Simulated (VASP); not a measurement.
Crystal: Ga2PdS2.

```
Ga Pd S
1.0
     3.76979    0.00000    0.00000
     0.00000    3.76979    0.00000
     0.00000    0.00000    8.31899
Ga Pd S
2 1 2
Direct
  0.00000 0.00000 0.29009
  0.00000 0.00000 0.70991
  0.00000 0.00000 0.00000
  0.00000 0.00000 0.50000
  0.50000 0.50000 0.50000
```

The cell was generated, and may not be a known phase.

| Item | Value |
| --- | --- |
| Program | VASP 6.6.1 |
| Task | relaxation of cell and atoms |
| Functional | PBE |
| Potentials or basis | VASP PAW PBE potentials, release 64 (Ga_d, Pd, S) |
| Cutoff | 500 eV |
| k mesh | 3 × 3 × 2 |
| Occupations | gaussian, width 0.15 eV |
| Spin | no spin polarisation |

At the start: pressure 27.5 GPa; volume 23.64 Å³/atom.

**Question.** Where does the relaxation end?

**Answer.** Over 16 steps the energy falls by 1298.3 meV/atom and the volume is 23.85 Å³/atom (+0.9 %); space group P4/mmm (No. 123, to 0.1 Å) before and after.

Step by step:
```csv
step,energy change (eV),largest force (eV/Å),pressure (GPa),volume (Å³)
1,0.0000,17.0239,27.49,118.22
2,-3.5696,0.1269,-6.63,190.51
3,-3.7696,0.0192,-6.36,185.23
4,-3.9325,0.0759,-6.20,180.79
5,-5.5967,1.4210,-4.83,148.96
6,-6.2970,1.0741,-0.35,133.46
7,-6.2983,0.9789,-0.03,132.83
8,-6.2982,1.0286,-0.19,133.15
9,-6.4021,0.0375,-2.05,132.83
10,-6.4022,0.0728,-1.99,132.85
11,-6.4493,0.1880,-0.89,127.56
12,-6.4575,0.3474,-0.20,124.64
13,-6.4713,0.2258,-0.08,123.18
14,-6.4889,0.0910,0.32,119.11
15,-6.4885,0.0406,-0.47,119.38
16,-6.4916,0.0231,-0.07,119.24
```

Final structure:
```
Ga Pd S
1.0
     3.52870    0.00000    0.00000
     0.00000    3.52870    0.00000
     0.00000    0.00000    9.57629
Ga Pd S
2 1 2
Direct
  0.00000 0.00000 0.24754
  0.00000 0.00000 0.75246
  0.00000 0.00000 0.00000
  0.00000 0.00000 0.50000
  0.50000 0.50000 0.50000
```

Caveat: the k points lie up to 0.59 Å⁻¹ apart in the final cell, too coarse for converged energies and pressures of a metal; a cell axis changed by over 15 % at a fixed basis, so the end point is rough.

Time and hardware: the PBE cell relaxation behind this (5 atoms in its input) took 4.7 min (wall time) on one MPI rank of Intel Xeon 8481C. The command was `mpirun -np 1 vasp_std > vasp.out`. The host was shared, so the time is rough.
